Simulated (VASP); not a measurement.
# Si3N4 (I-43d) in VASP: dielectric tensor with r2SCAN

Aim: the dielectric tensor of Si3N4 with r2SCAN.

Program: VASP 6.6.1. These are calculated values, not measurements. Logs are shortened: lines on timing, memory, paths and dates and some standing lists are left out, and cuts for length are marked.

### 1 The cell of the first run

Symmetry: I-43d, No. 220, cubic system. The conventional cell has a = 6.443 Å, b = 6.443 Å, c = 6.443 Å, α = 90.00°, β = 90.00°, γ = 90.00°. Within 2.3 Å of Si (site symmetry -4) lie 4 N at 1.74 Å. N (site symmetry 3) has 3 Si at 1.74 Å within 2.3 Å.

### 2 Dielectric tensor, r2SCAN

Contents of INCAR:

```
PREC     = Accurate       # precision mode
ENCUT    = 520            # plane-wave cutoff, eV
EDIFF    = 1E-8           # SCF threshold, eV
ISMEAR   = 0              # smearing method
SIGMA    = 0.01           # smearing width, eV
LREAL    = False          # projectors in reciprocal space
LASPH    = True           # aspherical terms in the spheres
NELM     = 80             # most SCF steps
ALGO     = Normal         # electronic algorithm
ISIF     = 2              # what is computed and relaxed
LWAVE    = False          # write WAVECAR
LCHARG   = False          # write CHGCAR
METAGGA  = R2SCAN         # meta-GGA
LMIXTAU  = True         
LCALCEPS = True         
KPAR     = 4
```

Contents of KPOINTS:

```
regular mesh
0
Gamma
  6 6 6
```

Contents of POSCAR:

```
Si3N4
1.0
   -3.2213760741      3.2213760741      3.2213760741
    3.2213760741     -3.2213760741      3.2213760741
    3.2213760741      3.2213760741     -3.2213760741
Si N
6 8
Direct
    0.3750000000      0.2500000000      0.6250000000
    0.6250000000      0.3750000000      0.2500000000
    0.8750000000      0.1250000000      0.7500000000
    0.2500000000      0.6250000000      0.3750000000
    0.7500000000      0.8750000000      0.1250000000
    0.1250000000      0.7500000000      0.8750000000
    0.5000000000      0.0000000000      0.0625071014
    0.5625071014      0.5000000000      0.0000000000
    0.9374928986      0.9374928986      0.9374928986
    0.0000000000      0.5625071014      0.5000000000
    0.4374928986      0.4374928986      0.4374928986
    0.0000000000      0.0625071014      0.5000000000
    0.5000000000      0.0000000000      0.5625071014
    0.0625071014      0.5000000000      0.0000000000
```

Potentials or basis: VASP PAW PBE potentials, release 64 (Si, N).

Command:

```
$ cat potpaw_PBE.64/Si/POTCAR potpaw_PBE.64/N/POTCAR > POTCAR
$ mpirun -np 4 vasp_std > vasp.out
```

OUTCAR:

```text
PREC = Accurate
   ENCUT = 520
   EDIFF = 1E-8
   ISMEAR = 0
   LREAL = False
   LASPH = True
   NELM = 80
   ISIF = 2
   METAGGA = R2SCAN

 ion  position               nearest neighbor table
   1  0.375  0.250  0.625-   8 1.74  11 1.74  12 1.74  13 1.74   2 3.01   3 3.01   5 3.01   4 3.01
                             2 3.01   4 3.01   3 3.01   5 3.01
   2  0.625  0.375  0.250-   7 1.74   8 1.74  10 1.74  11 1.74   6 3.01   4 3.01   1 3.01   5 3.01
                             1 3.01   4 3.01   5 3.01   6 3.01
   3  0.875  0.125  0.750-   9 1.74  12 1.74  13 1.74  14 1.74   4 3.01   6 3.01   5 3.01   1 3.01
                             1 3.01   5 3.01   6 3.01   4 3.01
   4  0.250  0.625  0.375-  10 1.74  11 1.74  13 1.74  14 1.74   2 3.01   3 3.01   1 3.01   3 3.01
                             6 3.01   6 3.01   1 3.01   2 3.01
   5  0.750  0.875  0.125-   7 1.74   8 1.74   9 1.74  12 1.74   3 3.01   2 3.01   3 3.01   6 3.01
                             1 3.01   2 3.01   1 3.01   6 3.01
   6  0.125  0.750  0.875-   7 1.74   9 1.74  10 1.74  14 1.74   3 3.01   2 3.01   5 3.01   4 3.01
                             5 3.01   4 3.01   3 3.01   2 3.01
   7  0.500  0.000  0.063-   2 1.74   5 1.74   6 1.74
   8  0.563  0.500  0.000-   1 1.74   2 1.74   5 1.74
   9  0.937  0.937  0.937-   3 1.74   5 1.74   6 1.74
  10  0.000  0.563  0.500-   2 1.74   4 1.74   6 1.74
  11  0.437  0.437  0.437-   1 1.74   2 1.74   4 1.74
  12  0.000  0.063  0.500-   1 1.74   3 1.74   5 1.74
  13  0.500  0.000  0.563-   1 1.74   3 1.74   4 1.74
  14  0.063  0.500  0.000-   3 1.74   4 1.74   6 1.74

  LATTYP: Found a body centered cubic cell.
 ALAT       =     6.4427521482

  Lattice vectors:

 A1 = (  -3.2213760741,   3.2213760741,   3.2213760741)
 A2 = (   3.2213760741,  -3.2213760741,   3.2213760741)
 A3 = (   3.2213760741,   3.2213760741,  -3.2213760741)

Analysis of symmetry for initial positions (statically):
=====================================================================
 Subroutine PRICEL returns:
 Original cell was already a primitive cell.

 Routine SETGRP: Setting up the symmetry group for a
 body centered cubic supercell.

 Subroutine GETGRP returns: Found 24 space group operations
 (whereof  3 operations were pure point group operations)
 out of a pool of 48 trial point group operations.

The static configuration has the point symmetry C_3 .
 The point group associated with its full space group is T_d .

Analysis of symmetry for dynamics (positions and initial velocities):
=====================================================================
 Subroutine PRICEL returns:
 Original cell was already a primitive cell.

 Routine SETGRP: Setting up the symmetry group for a
 body centered cubic supercell.

 Subroutine GETGRP returns: Found 24 space group operations
 (whereof  3 operations were pure point group operations)
 out of a pool of 48 trial point group operations.

The dynamic configuration has the point symmetry C_3 .
 The point group associated with its full space group is T_d .

 Subroutine INISYM returns: Found 24 space group operations
 (whereof  3 operations are pure point group operations),
 and found     1 'primitive' translations

----------------------------------------------------------------------------------------

                                     Primitive cell

  volume of cell :     133.7163

  direct lattice vectors                    reciprocal lattice vectors
    -3.221376074  3.221376074  3.221376074     0.000000000  0.155213172  0.155213172
     3.221376074 -3.221376074  3.221376074     0.155213172  0.000000000  0.155213172
     3.221376074  3.221376074 -3.221376074     0.155213172  0.155213172  0.000000000

  length of vectors
     5.579587031  5.579587031  5.579587031     0.219504573  0.219504573  0.219504573

  position of ions in fractional coordinates (direct lattice)
     0.375000000  0.250000000  0.625000000
     0.625000000  0.375000000  0.250000000
     0.875000000  0.125000000  0.750000000
     0.250000000  0.625000000  0.375000000
     0.750000000  0.875000000  0.125000000
     0.125000000  0.750000000  0.875000000
     0.500000000  0.000000000  0.062507101
     0.562507101  0.500000000  0.000000000
     0.937492899  0.937492899  0.937492899
     0.000000000  0.562507101  0.500000000
     0.437492899  0.437492899  0.437492899
     0.000000000  0.062507101  0.500000000
     0.500000000  0.000000000  0.562507101
     0.062507101  0.500000000  0.000000000

  ion indices of the primitive-cell ions
   primitive index   ion index
                 1           1
                 2           2
                 3           3
                 4           4
                 5           5
                 6           6
[... 73 lines left out ...]
   EDIFFG = 0.1E-06   stopping-criterion for IOM
   NSW    =      0    number of steps for IOM
   IBRION =     -1    ionic relax: 0-MD 1-quasi-New 2-CG
   NFREE  =      0    steps in history (QN), initial steepest desc. (CG)
   ISIF   =      2    stress and relaxation
   ISYM   =      2    0-nonsym 1-usesym 2-fastsym
   POTIM  = 0.5000    time-step for ionic-motion
   TEBEG  =    0.0;   TEEND  =   0.0 temperature during run
   PSTRESS=    0.0 pullay stress
   NELECT =      64.0000    total number of electrons
   NUPDOWN=      -1.0000    fix difference up-down
   EMIN   =  10.00;   EMAX   =-10.00  energy-range for DOS
   EFERMI =   0.00;   METHOD = LEGACY
   ISMEAR =     0;   SIGMA  =   0.01  broadening in eV -4-tet -1-fermi 0-gaus
   EFERMI_NEDOS =   21; number of points for ismear=-14 and -15
   IALGO  =     38    algorithm
   IMIX   =      4    mixing-type and parameters
     AMIX     =   0.40;   BMIX     =  1.00
     AMIX_MAG =   1.60;   BMIX_MAG =  1.00
  volume/ion in A,a.u.               =       9.55        64.45
  Fermi-wavevector in a.u.,A,eV,Ry     =   1.280580  2.419945 22.311993  1.639885
  Thomas-Fermi vector in A             =   2.413000
   LORBIT       =      0    0 simple, 1 ext, 2 COOP (PROOUT), +10 PAW based schemes
   METAGGA = R2SCAN    functional components
   LHFCALC =     F    Hartree Fock is set to
   AEXX    =    0.0000 exact exchange contribution
   IVDW    =     0    specifies the selected vdW correction
   LEPSILON=     F    determine dielectric tensor
   LRPA    =     F    only Hartree local field effects (RPA)
   LRPA       =     F
 non-spin polarized calculation
 Gauss-broadening in eV      SIGMA  =   0.01
  energy-cutoff  :      520.00
  volume of cell :      133.72
 maximum number of plane-waves:      3624
 NGX is ok and might be reduce to    42

 Total electronic dipole moment: p[elc]=(     0.00000     0.00000    -0.00000 ) |e| Angst

 number of electron      64.0000005 magnetization

 Free energy of the ion-electron system (eV)
  ---------------------------------------------------
  ext. energy  EPLUGINS =         0.00000000
  ---------------------------------------------------
  free energy    TOTEN  =      -142.76997405 eV

  energy without entropy =     -142.76997405  energy(sigma->0) =     -142.76997405

 E-fermi :   7.6980     XC(G=0): -12.0047

 val. band max:        7.6357105604   @ k =   0.0000   0.3333   0.3333
 cond. band min:   10000.0000000000   @ k =   0.0000   0.0000   0.0000
 fundamental gap:   9992.3642894396
 Fermi energy:         7.6980006998

 k-point     1 :       0.0000    0.0000    0.0000
  band No.  band energies     occupation
      1     -11.5305      2.00000
      2      -8.5933      2.00000
      3      -8.5932      2.00000
      4      -8.5931      2.00000
      5      -8.1015      2.00000
      6      -8.1014      2.00000
[... 1021 lines left out ...]
     39   10000.0000      0.00000
     40   10000.0000      0.00000

 [... further k-points ...]

------------------------ aborting loop because EDIFF is reached ----------------------------------------

            Ionic dipole moment: p[ion]=(   -16.10688   -16.10688   -16.10688 ) |e| Angst

 Total electronic dipole moment: p[elc]=(     0.00000     0.00000     0.02476 ) |e| Angst

 MACROSCOPIC STATIC DIELECTRIC TENSOR (including local field effects)
 ------------------------------------------------------
           4.350103     0.000000    -0.000000
           0.000000     4.350103    -0.000000
           0.000000     0.000000     4.350103
 ------------------------------------------------------

 PIEZOELECTRIC TENSOR (including local field effects) (e Angst)
          XX          YY          ZZ          XY          YZ          ZX
  --------------------------------------------------------------------------------
  x    -0.00000     0.00000     0.00000     0.00000    -1.93240     0.00000
  y    -0.00000     0.00000    -0.00000     0.00000     0.00000    -1.93240
  z     0.00000     0.00000    -0.00000    -1.93240    -0.00000     0.00000

 PIEZOELECTRIC TENSOR (including local field effects) (C/m^2)
          XX          YY          ZZ          XY          YZ          ZX
  --------------------------------------------------------------------------------
  x    -0.00000     0.00000     0.00000     0.00000    -0.23154     0.00000
  y    -0.00000     0.00000    -0.00000     0.00000     0.00000    -0.23154
  z     0.00000     0.00000    -0.00000    -0.23154    -0.00000     0.00000

 BORN EFFECTIVE CHARGES (including local field effects) (in |e|, cummulative output)
 ---------------------------------------------------------------------------------
 ion    1
    1     3.33001     0.00000    -0.00579
    2    -0.00000     3.50047     0.00000
    3     0.00579    -0.00000     3.33001
 ion    2
    1     3.33001     0.00579    -0.00000
    2    -0.00579     3.33001    -0.00000
    3     0.00000    -0.00000     3.50047
 ion    3
    1     3.33001    -0.00579    -0.00000
    2     0.00579     3.33001    -0.00000
    3    -0.00000    -0.00000     3.50047
 ion    4
    1     3.50047    -0.00000     0.00000
    2    -0.00000     3.33001     0.00579
    3    -0.00000    -0.00579     3.33001
 ion    5
[... 25 lines left out ...]
    2     0.39387    -2.54012     0.34525
    3     0.34525     0.39387    -2.54012
 ion   12
    1    -2.54012    -0.34525     0.39387
    2    -0.39387    -2.54012    -0.34525
    3     0.34525    -0.39387    -2.54012
 ion   13
    1    -2.54012     0.39387    -0.34525
    2     0.34525    -2.54012    -0.39387
    3    -0.39387    -0.34525    -2.54012
 ion   14
    1    -2.54012    -0.34525    -0.39387
    2    -0.39387    -2.54012     0.34525
    3    -0.34525     0.39387    -2.54012

  FORCE on cell =-STRESS in cart. coord.  units (eV):
  Direction    XX          YY          ZZ          XY          YZ          ZX
  --------------------------------------------------------------------------------------
  -------------------------------------------------------------------------------------
  Total       -0.1297969     -0.1297969     -0.1297969     -0.0000000     -0.0000000     -0.0000000
  in kB       -1.5552162     -1.5552162     -1.5552162     -0.0000000     -0.0000000     -0.0000000
  external PRESSURE =      -1.5552162 kB  Pullay stress =       0.0000000 kB

 VOLUME and BASIS-vectors are now :
 -----------------------------------------------------------------------------
  energy-cutoff  :      520.00
  volume of cell :      133.72
      direct lattice vectors                 reciprocal lattice vectors
    -3.221376074  3.221376074  3.221376074     0.000000000  0.155213172  0.155213172
     3.221376074 -3.221376074  3.221376074     0.155213172  0.000000000  0.155213172
     3.221376074  3.221376074 -3.221376074     0.155213172  0.155213172  0.000000000

 POSITION                                       TOTAL-FORCE (eV/Angst)
 -----------------------------------------------------------------------------------
      1.61069      2.41603      0.00000        -0.000000     -0.000000      0.000000
      0.00000      1.61069      2.41603        -0.000000     -0.000000      0.000000
      0.00000      4.83206      0.80534        -0.000000     -0.000000      0.000000
      2.41603      0.00000      1.61069        -0.000000     -0.000000      0.000000
      0.80534      0.00000      4.83206        -0.000000     -0.000000      0.000000
      4.83206      0.80534      0.00000        -0.000000     -0.000000      0.000000
     -1.40933      1.81205      1.40933         0.001251      0.001251     -0.001251
     -0.20136      0.20136      3.42273        -0.001251      0.001251      0.001251
      3.02002      3.02002      3.02002        -0.001251     -0.001251     -0.001251
      3.42273     -0.20136      0.20136         0.001251     -0.001251      0.001251
      1.40933      1.40933      1.40933        -0.001251     -0.001251     -0.001251
      1.81205      1.40933     -1.40933         0.001251     -0.001251      0.001251
      0.20136      3.42273     -0.20136         0.001251      0.001251     -0.001251
      1.40933     -1.40933      1.81205        -0.001251      0.001251      0.001251
 -----------------------------------------------------------------------------------
    total drift:                                0.000005      0.000005      0.000005

  FREE ENERGIE OF THE ION-ELECTRON SYSTEM (eV)
  ---------------------------------------------------
  free  energy   TOTEN  =      -142.7699740519 eV

  energy  without entropy=     -142.7699740519  energy(sigma->0) =     -142.76997405
```

It took 47 min on 4 MPI ranks of Intel Xeon 6975P-C (Granite Rapids), shared host; peak memory 1.4 GiB.

Results:

| Quantity | Value |
| --- | --- |
| Band gap on the k mesh | 4.75 eV (least direct gap 4.93 eV) |
| Electronic dielectric tensor (diagonal) | 4.35 |
| Born charges (mean of the diagonal) | Si +3.39; N -2.54 e |

Levels at points of the mesh, in eV from the valence-band top:
```csv
k point,band 29,band 30,band 31,band 32,band 33,band 34,band 35,band 36
"(0.00, 0.00, 0.00)",-0.16,-0.16,-0.16,-0.08,5.27,5.27,5.40,5.40
"(0.50, 0.00, 0.00)",-1.31,-1.31,-0.02,-0.02,5.64,5.64,6.76,6.76
"(0.50, 0.50, 0.50)",-1.98,-1.98,-1.25,-1.25,6.11,6.11,6.11,6.11
```

Electronic dielectric tensor:
```
4.35 0.00 0.00
0.00 4.35 0.00
0.00 0.00 4.35
```

Born effective charge tensors (e):
atom 1, Si
```
 3.33  0.00 -0.01
 0.00  3.50  0.00
 0.01  0.00  3.33
```
atom 2, Si
```
 3.33  0.01  0.00
-0.01  3.33  0.00
 0.00  0.00  3.50
```
atom 3, Si
```
 3.33 -0.01  0.00
 0.01  3.33  0.00
 0.00  0.00  3.50
```
atom 4, Si
```
 3.50  0.00  0.00
 0.00  3.33  0.01
 0.00 -0.01  3.33
```
atom 5, Si
```
 3.50  0.00  0.00
 0.00  3.33 -0.01
 0.00  0.01  3.33
```
atom 6, Si
```
 3.33  0.00  0.01
 0.00  3.50  0.00
-0.01  0.00  3.33
```
atom 7, N
```
-2.54  0.35 -0.39
 0.39 -2.54 -0.35
-0.35 -0.39 -2.54
```
atom 8, N
```
-2.54 -0.39 -0.35
-0.35 -2.54  0.39
-0.39  0.35 -2.54
```
atom 9, N
```
-2.54  0.39  0.35
 0.35 -2.54  0.39
 0.39  0.35 -2.54
```
atom 10, N
```
-2.54 -0.39  0.35
-0.35 -2.54 -0.39
 0.39 -0.35 -2.54
```
atom 11, N
```
-2.54  0.35  0.39
 0.39 -2.54  0.35
 0.35  0.39 -2.54
```
atom 12, N
```
-2.54 -0.35  0.39
-0.39 -2.54 -0.35
 0.35 -0.39 -2.54
```
atom 13, N
```
-2.54  0.39 -0.35
 0.35 -2.54 -0.39
-0.39 -0.35 -2.54
```
atom 14, N
```
-2.54 -0.35 -0.39
-0.39 -2.54  0.35
-0.35  0.39 -2.54
```

Dipole moments of the cell (e·Å, modulo the quantum): ionic -16.107, -16.107, -16.107; electronic 0.000, 0.000, 0.025

Caveat: the PAW data sets were made with another functional, which shifts forces and pressure a little. A k mesh can miss the band edges.

The gap in the log of VASP goes by the Fermi energy; the results here count the filled bands.